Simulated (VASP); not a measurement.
Write the native input for VASP 6.6.1 that does the following.

- Task: relaxation of volume and atoms at fixed shape
- Functional: PBEsol
- Potentials or basis: VASP PAW PBE potentials, release 64 (Nb_sv)
- Cutoff: 500 eV
- k mesh: 9 × 9 × 9
- Occupations: fermi-dirac, width 0.05 eV
- Spin: no spin polarisation
- Dipole correction: no
- Further INCAR settings: ALGO = Normal; EDIFF = 1e-07; IBRION = 2; EDIFFG = -0.02; NSW = 60; ISIF = 8

The structure of Nb lies in POSCAR:

```
Nb
1.0
   -1.6639500000      1.6639500000      1.6639500000
    1.6639500000     -1.6639500000      1.6639500000
    1.6639500000      1.6639500000     -1.6639500000
Nb
1
Direct
    0.0000000000      0.0000000000      0.0000000000
```

The input as run:

INCAR

```
  PREC = Accurate
  ENCUT = 500
  EDIFF = 1E-7
  ISMEAR = -1
  SIGMA = 0.05
  LREAL = F
  LASPH = T
  NELM = 120
  ALGO = Normal
  ISIF = 8
  LWAVE = F
  LCHARG = F
  GGA = PS
  IBRION = 2
  NSW = 60
  EDIFFG = -0.02
  GGA_COMPAT = F
  NELMIN = 4
```

KPOINTS

```
regular mesh
0
Gamma
  9 9 9
```

Potentials or basis: VASP PAW PBE potentials, release 64 (Nb_sv).

Launch:

```console
$ cat potpaw_PBE.64/Nb_sv/POTCAR > POTCAR
$ mpirun -np 1 vasp_std > vasp.out
```

Results of the run:

```json
{"Relaxed volume": "17.46 Å³/atom", "Relaxed cell": "a = 2.830 Å, b = 2.830 Å, c = 2.830 Å, α = 109.47°, β = 109.47°, γ = 109.47°", "Space group after relaxing (to 0.1 Å)": "Im-3m (No. 229)", "Energy gained by relaxing": "28.8 meV/atom", "Ionic steps": "4", "Pressure after relaxing": "0.0 GPa", "Band gap on the k mesh": "zero (an odd number of electrons rules out a gap without spin polarisation)"}
```

Caveat: the PAW data sets were made with another functional, which shifts forces and pressure a little.

Wall time 22 s on 1 thread of Intel Xeon 8481C, on a shared host, peak memory 0.15 GiB.
